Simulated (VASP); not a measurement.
# Sn in VASP: settings compared

Sn is run at these levels: r2SCAN, PBEsol; tasks: single point.

Everything below comes from runs of VASP 6.6.1. Logs are shortened: lines on timing, memory, paths and dates and some standing lists are left out, and cuts for length are marked.

## (1) The cell of the first run

Symmetry: R-3m, No. 166, trigonal system. Conventional cell: a = 4.624 Å, b = 4.624 Å, c = 11.279 Å, α = 90.00°, β = 90.00°, γ = 120.00°. Sn (site symmetry 3m) has 4 Sn at 2.83 Å within 3.7 Å.

This isn't the form of Sn at room conditions, which is tetragonal (white tin).

## (2) Single point, r2SCAN

POSCAR reads:

```
Sn
1.0
    3.2697510000     -3.2697510000      0.0000000000
    0.0000000000      3.2697510000     -3.2697510000
    6.5120040000      6.5120040000      6.5120040000
Sn
6
Direct
    0.0000000000      0.0000000000      0.9995100000
    0.0000000000      0.0000000000      0.2504900000
    0.3333330000      0.6666670000      0.3328430000
    0.3333330000      0.6666670000      0.5838240000
    0.6666670000      0.3333330000      0.6661760000
    0.6666670000      0.3333330000      0.9171570000
```

INCAR.step1 reads:

```
SYSTEM = Sn
  PREC = Accurate
  ENCUT = 440
  ISMEAR = -1
  SIGMA = 0.05
  LREAL = .FALSE.
  LASPH = .TRUE.
  NELM = 120
  NBANDS = 51
  GGA = PE
  ALGO = Normal
  EDIFF = 1E-5
  LWAVE = .TRUE.
  LCHARG = .FALSE.
  GGA_COMPAT = .FALSE.
```

INCAR.step2 reads:

```
SYSTEM = Sn
  PREC = Accurate
  ENCUT = 440
  EDIFF = 1E-6
  ISMEAR = -1
  SIGMA = 0.05
  LREAL = .FALSE.
  LASPH = .TRUE.
  NELM = 120
  ALGO = Normal
  ISIF = 2
  LWAVE = .FALSE.
  LCHARG = .FALSE.
  METAGGA = R2SCAN
  LMIXTAU = .TRUE.
  NBANDS = 51
  ISTART = 1
  GGA_COMPAT = .FALSE.
```

KPOINTS reads:

```
regular mesh
0
G
  4 4 2
  0 0 0
```

Potentials or basis: VASP PAW PBE potentials, release 64 (Sn_d).

Started as:

```bash
cat potpaw_PBE.64/Sn_d/POTCAR > POTCAR
cp INCAR.step1 INCAR
mpirun -np 1 vasp_std > vasp.out
cp INCAR.step2 INCAR
mpirun -np 1 vasp_std > vasp.out
```

OUTCAR:

```text
SYSTEM = Sn
   PREC = Accurate
   ENCUT = 440
   EDIFF = 1E-6
   ISMEAR = -1
   LREAL = .FALSE.
   LASPH = .TRUE.
   NELM = 120
   ISIF = 2
   METAGGA = R2SCAN
   ISTART = 1

 ion  position               nearest neighbor table
   1  0.000  0.000  1.000-   6 2.83   6 2.83   6 2.83   2 2.83
   2  0.000  0.000  0.250-   3 2.83   3 2.83   3 2.83   1 2.83
   3  0.333  0.667  0.333-   2 2.83   2 2.83   2 2.83   4 2.83
   4  0.333  0.667  0.584-   5 2.83   5 2.83   5 2.83   3 2.83
   5  0.667  0.333  0.666-   4 2.83   4 2.83   4 2.83   6 2.83
   6  0.667  0.333  0.917-   1 2.83   1 2.83   1 2.83   5 2.83

  LATTYP: Found a hexagonal cell.
 ALAT       =     4.6241262098
 C/A-ratio  =     2.4391898654

  Lattice vectors:

 A1 = (   3.2697510000,  -3.2697510000,   0.0000000000)
 A2 = (   0.0000000000,   3.2697510000,  -3.2697510000)
 A3 = (   6.5120040000,   6.5120040000,   6.5120040000)

Analysis of symmetry for initial positions (statically):
=====================================================================
 Subroutine PRICEL returns following result:

  LATTYP: Found a trigonal (rhomboedric) cell.
 ALAT       =     4.6111680271
 COS(alpha) =     0.4971861307

  Lattice vectors:

 A1 = (   3.2605817394,  -0.0091659908,   3.2605817394)
 A2 = (   3.2605817394,   3.2605850092,  -0.0091692606)
 A3 = (  -0.0091594788,   3.2605849817,   3.2605915212)

   3 primitive cells build up your supercell.

 Routine SETGRP: Setting up the symmetry group for a
 hexagonal supercell.

 Subroutine GETGRP returns: Found 12 space group operations
 (whereof  6 operations were pure point group operations)
 out of a pool of 24 trial point group operations.

The static configuration has the point symmetry C_3v.
 The point group associated with its full space group is D_3d.

Analysis of symmetry for dynamics (positions and initial velocities):
=====================================================================
 Subroutine PRICEL returns following result:

  LATTYP: Found a trigonal (rhomboedric) cell.
 ALAT       =     4.6111680271
 COS(alpha) =     0.4971861307

  Lattice vectors:

 A1 = (   3.2605817394,  -0.0091659908,   3.2605817394)
 A2 = (   3.2605817394,   3.2605850092,  -0.0091692606)
 A3 = (  -0.0091594788,   3.2605849817,   3.2605915212)

   3 primitive cells build up your supercell.

 Routine SETGRP: Setting up the symmetry group for a
 hexagonal supercell.

 Subroutine GETGRP returns: Found 12 space group operations
 (whereof  6 operations were pure point group operations)
 out of a pool of 24 trial point group operations.

The dynamic configuration has the point symmetry C_3v.
 The point group associated with its full space group is D_3d.

 Subroutine INISYM returns: Found 12 space group operations
 (whereof  6 operations are pure point group operations),
 and found     3 'primitive' translations

----------------------------------------------------------------------------------------

                                     Primitive cell

  volume of cell :      69.6215

  direct lattice vectors                    reciprocal lattice vectors
     3.260581739 -0.009165991  3.260581739     0.153132693 -0.152701910  0.153131776
     3.260581739  3.260585009 -0.009169261     0.153132082  0.153132082 -0.152701604
    -0.009159479  3.260584982  3.260591521    -0.152701604  0.153132082  0.153132082

  length of vectors
     4.611168027  4.611170346  4.611177224     0.264984595  0.264984243  0.264984243

  position of ions in fractional coordinates (direct lattice)
     0.999510000  0.999510000  0.999510000
     0.250490000  0.250490000  0.250490000

  ion indices of the primitive-cell ions
   primitive index   ion index
                 1           1
                 2           2

----------------------------------------------------------------------------------------

 KPOINTS: regular mesh

Automatic generation of k-mesh.
 Grid dimensions read from file:
 generate k-points for:    4    4    2

 Generating k-lattice:

  Cartesian coordinates                     Fractional coordinates (reciprocal lattice)
     0.050972281 -0.025486140 -0.025486140     0.250000000  0.000000000  0.000000000
     0.025486140  0.025486140 -0.050972281     0.000000000  0.250000000  0.000000000
     0.025593760  0.025593760  0.025593760     0.000000000  0.000000000  0.500000000

  Length of vectors
     0.062428040  0.062428040  0.044329692

  Shift w.r.t. Gamma in fractional coordinates (k-lattice)
     0.000000000  0.000000000  0.000000000

 Subroutine IBZKPT returns following result:
 ===========================================

 Found      8 irreducible k-points:

 Following reciprocal coordinates:
            Coordinates               Weight
  0.000000  0.000000  0.000000      1.000000
  0.250000  0.000000  0.000000      6.000000
  0.500000  0.000000  0.000000      3.000000
  0.250000  0.250000  0.000000      6.000000
  0.000000  0.000000  0.500000      1.000000
  0.250000  0.000000  0.500000      6.000000
  0.500000  0.000000  0.500000      3.000000
  0.250000  0.250000  0.500000      6.000000
   k-points           NKPTS =      8   k-points in BZ     NKDIM =      8   number of bands    NBANDS=     51
   number of dos      NEDOS =    301   number of ions     NIONS =      6
   total plane-waves  NPLWV =  81920
   dimension x,y,z NGX =    32 NGY =   32 NGZ =   80
   dimension x,y,z NGXF=    64 NGYF=   64 NGZF=  160
   ions per type =               6
   NGX,Y,Z   is equivalent  to a cutoff of  11.50, 11.50, 11.79 a.u.
   NGXF,Y,Z  is equivalent  to a cutoff of  23.01, 23.01, 23.58 a.u.
 SYSTEM =  Sn
   PREC   = accura    normal or accurate (medium, high low for compatibility)
   ISTART =      1    job   : 0-new  1-cont  2-samecut
   ICHARG =      0    charge: 1-file 2-atom 10-const
   ISPIN  =      1    spin polarized calculation?
   LNONCOLLINEAR =      F non collinear calculations
   LSORBIT =      F    spin-orbit coupling
   LASPH  =      T    aspherical Exc in radial PAW
   ENCUT  =  440.0 eV  32.34 Ry    5.69 a.u.   7.91  7.91 19.29*2*pi/ulx,y,z
   NELM   =    120;   NELMIN=  2; NELMDL=  0     # of ELM steps
   EDIFF  = 0.1E-05   stopping-criterion for ELM
   LREAL  =      F    real-space projection
   EDIFFG = 0.1E-04   stopping-criterion for IOM
   NSW    =      0    number of steps for IOM
   IBRION =     -1    ionic relax: 0-MD 1-quasi-New 2-CG
   NFREE  =      0    steps in history (QN), initial steepest desc. (CG)
   ISIF   =      2    stress and relaxation
   ISYM   =      2    0-nonsym 1-usesym 2-fastsym
   POTIM  = 0.5000    time-step for ionic-motion
   TEBEG  =    0.0;   TEEND  =   0.0 temperature during run
   PSTRESS=    0.0 pullay stress
   NELECT =      84.0000    total number of electrons
   NUPDOWN=      -1.0000    fix difference up-down
   EMIN   =  10.00;   EMAX   =-10.00  energy-range for DOS
   EFERMI =   0.00;   METHOD = LEGACY
   ISMEAR =    -1;   SIGMA  =   0.05  broadening in eV -4-tet -1-fermi 0-gaus
   EFERMI_NEDOS =   21; number of points for ismear=-14 and -15
   IALGO  =     38    algorithm
   IMIX   =      4    mixing-type and parameters
     AMIX     =   0.40;   BMIX     =  1.00
     AMIX_MAG =   1.60;   BMIX_MAG =  1.00
  volume/ion in A,a.u.               =      34.81       234.91
  Fermi-wavevector in a.u.,A,eV,Ry     =   1.208406  2.283556 19.867837  1.460245
  Thomas-Fermi vector in A             =   2.344015
   LORBIT       =      0    0 simple, 1 ext, 2 COOP (PROOUT), +10 PAW based schemes
   METAGGA = R2SCAN    functional components
   LHFCALC =     F    Hartree Fock is set to
   AEXX    =    0.0000 exact exchange contribution
   IVDW    =     0    specifies the selected vdW correction
   LEPSILON=     F    determine dielectric tensor
   LRPA    =     F    only Hartree local field effects (RPA)
 non-spin polarized calculation
  energy-cutoff  :      440.00
  volume of cell :      208.86
 maximum number of plane-waves:      4392
 NGX is ok and might be reduce to    32
   NGX = 15   NGY = 15   NGZ = 39

 number of electron      84.0000020 magnetization

 Free energy of the ion-electron system (eV)
  ---------------------------------------------------
  ext. energy  EPLUGINS =         0.00000000
  ---------------------------------------------------
  free energy    TOTEN  =      -148.20402838 eV

  energy without entropy =     -148.19287875  energy(sigma->0) =     -148.19845357

 E-fermi :   5.3919     XC(G=0):  -9.4952

 val. band max:        5.3752221797   @ k =   0.0000   0.0000   0.0000
 cond. band min:       5.4403546771   @ k =   0.0000   0.0000   0.5000
 fundamental gap:      0.0651324974
 Fermi energy:         5.3919237481

 k-point     1 :       0.0000    0.0000    0.0000
  band No.  band energies     occupation
      1     -16.9922      2.00000
      2     -16.9922      2.00000
      3     -16.9922      2.00000
      4     -16.9922      2.00000
      5     -16.9742      2.00000
      6     -16.9591      2.00000
[... 43 lines left out ...]
     50       8.7085      0.00000
     51       8.7086      0.00000

 k-point     2 :       0.2500    0.0000    0.0000
  band No.  band energies     occupation
      1     -17.0261      2.00000
      2     -17.0206      2.00000
      3     -17.0077      2.00000
      4     -17.0017      2.00000
      5     -17.0008      2.00000
      6     -16.9801      2.00000
[... 43 lines left out ...]
     50       9.7010      0.00000
     51       9.8029      0.00000

 k-point     3 :       0.5000    0.0000    0.0000
  band No.  band energies     occupation
      1     -17.0303      2.00000
      2     -17.0303      2.00000
      3     -17.0210      2.00000
      4     -17.0117      2.00000
      5     -17.0013      2.00000
      6     -17.0013      2.00000
[... 43 lines left out ...]
     50       9.7520      0.00000
     51      10.9290      0.00000
[... 163 lines left out ...]
 k-point     7 :       0.5000    0.0000    0.5000
  band No.  band energies     occupation
      1     -17.0336      2.00000
      2     -17.0336      2.00000
      3     -17.0090      2.00000
      4     -17.0090      2.00000
      5     -17.0089      2.00000
      6     -16.9958      2.00000
[... 43 lines left out ...]
     50      11.3489      0.00000
     51      11.3617      0.00000

 k-point     8 :       0.2500    0.2500    0.5000
  band No.  band energies     occupation
      1     -17.0388      2.00000
      2     -17.0294      2.00000
      3     -17.0216      2.00000
      4     -17.0216      2.00000
      5     -17.0163      2.00000
      6     -17.0163      2.00000
[... 43 lines left out ...]
     50       9.6363      0.00000
     51       9.6749      0.00000

------------------------ aborting loop because EDIFF is reached ----------------------------------------

  FORCE on cell =-STRESS in cart. coord.  units (eV):
  Direction    XX          YY          ZZ          XY          YZ          ZX
  --------------------------------------------------------------------------------------
  -------------------------------------------------------------------------------------
  Total        1.4490211      1.4490211      1.4490211     -0.3707306     -0.3707306     -0.3707306
  in kB       11.1152697     11.1152697     11.1152697     -2.8438304     -2.8438304     -2.8438304
  external PRESSURE =      11.1152697 kB  Pullay stress =       0.0000000 kB

 VOLUME and BASIS-vectors are now :
 -----------------------------------------------------------------------------
  energy-cutoff  :      440.00
  volume of cell :      208.86
      direct lattice vectors                 reciprocal lattice vectors
     3.269751000 -3.269751000  0.000000000     0.203889124 -0.101944562 -0.101944562
     0.000000000  3.269751000 -3.269751000     0.101944562  0.101944562 -0.203889124
     6.512004000  6.512004000  6.512004000     0.051187520  0.051187520  0.051187520

 POSITION                                       TOTAL-FORCE (eV/Angst)
 -----------------------------------------------------------------------------------
      6.50881      6.50881      6.50881         0.001688      0.001688      0.001688
      1.63119      1.63119      1.63119        -0.001688     -0.001688     -0.001688
      3.25739      3.25739     -0.01236         0.001688      0.001688      0.001688
      4.89178      4.89178      1.62203        -0.001688     -0.001688     -0.001688
      6.51798      3.24822      3.24822         0.001688      0.001688      0.001688
      8.15237      4.88261      4.88261        -0.001688     -0.001688     -0.001688
 -----------------------------------------------------------------------------------
    total drift:                                0.000000      0.000000      0.000000

  FREE ENERGIE OF THE ION-ELECTRON SYSTEM (eV)
  ---------------------------------------------------
  free  energy   TOTEN  =      -148.2040283833 eV

  energy  without entropy=     -148.1928787545  energy(sigma->0) =     -148.19845357
```

It took 9.4 min on 1 thread of Intel Xeon 8259CL, shared host; peak memory 0.31 GiB.

What came out:

| Quantity | Value |
| --- | --- |
| Free energy | -148.2040 eV |
| Pressure | 1.1 GPa |

Forces on the atoms (eV/Å):
```
Sn   0.002  0.002  0.002
Sn  -0.002 -0.002 -0.002
Sn   0.002  0.002  0.002
Sn  -0.002 -0.002 -0.002
Sn   0.002  0.002  0.002
Sn  -0.002 -0.002 -0.002
```

Caveat: the k points lie up to 0.39 Å⁻¹ apart; the PAW data sets were made with another functional, which shifts forces and pressure a little; spin-orbit coupling is left out, which moves the levels of the heavy elements.

(Continued in part 2 of 3.)
